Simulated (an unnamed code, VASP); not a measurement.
Sn: VASP beside the unnamed code

```
CELL_PARAMETERS angstrom
-2.94014 2.94014 1.59930
2.94014 -2.94014 1.59930
2.94014 2.94014 -1.59930
ATOMIC_POSITIONS crystal
Sn 0.75000 0.25000 0.50000
Sn 0.00000 0.00000 0.00000
```

Alike in both runs: task electric field gradients; functional r2SCAN; k mesh 12 × 12 × 12; occupations fermi-dirac, width 0.05 eV; no spin polarisation.

|  | VASP | unnamed code |
| --- | --- | --- |
| version | VASP 6.6.1 | unnamed code |
| potentials or method | VASP PAW PBE potentials, release 64 (Sn_d) | PAW with the unnamed code's default frozen-core files, scalar-relativistic |
| plane-wave cutoff (eV) | 520 | 500 |
| valence electrons in the cell | 28 | 28 |

|  | VASP | unnamed code | unnamed code less VASP |
| --- | --- | --- | --- |
| pressure (GPa) | -0.2 | -0.2 | +0.02 |
| size of Vzz on the site where it differs most (V/Å²) | 40.6 | 40.8 | +0.19 |

VASP's potentials were made for PBE, not for r2SCAN. The functional is the same, so the differences come from potentials, cutoffs and numerics.

Time and hardware:

|  | VASP | unnamed code |
| --- | --- | --- |
| wall time | not given | 41 s |
| run on | 1 core | 1 thread |
| processor | AMD EPYC 9R45 (Zen 5) | not recorded |
| launch command | `mpirun -np 1 vasp_std > vasp.out` | `dft run input.yaml --threads 1 --pin off --max-ram 2048MiB --backend cpu --events-out ev --progress --plain --runs-dir out` |

Each time is that of a single run on a host shared with other jobs, which can slow it. A run may also have computed things that aren't shown. The unnamed code was a development build.
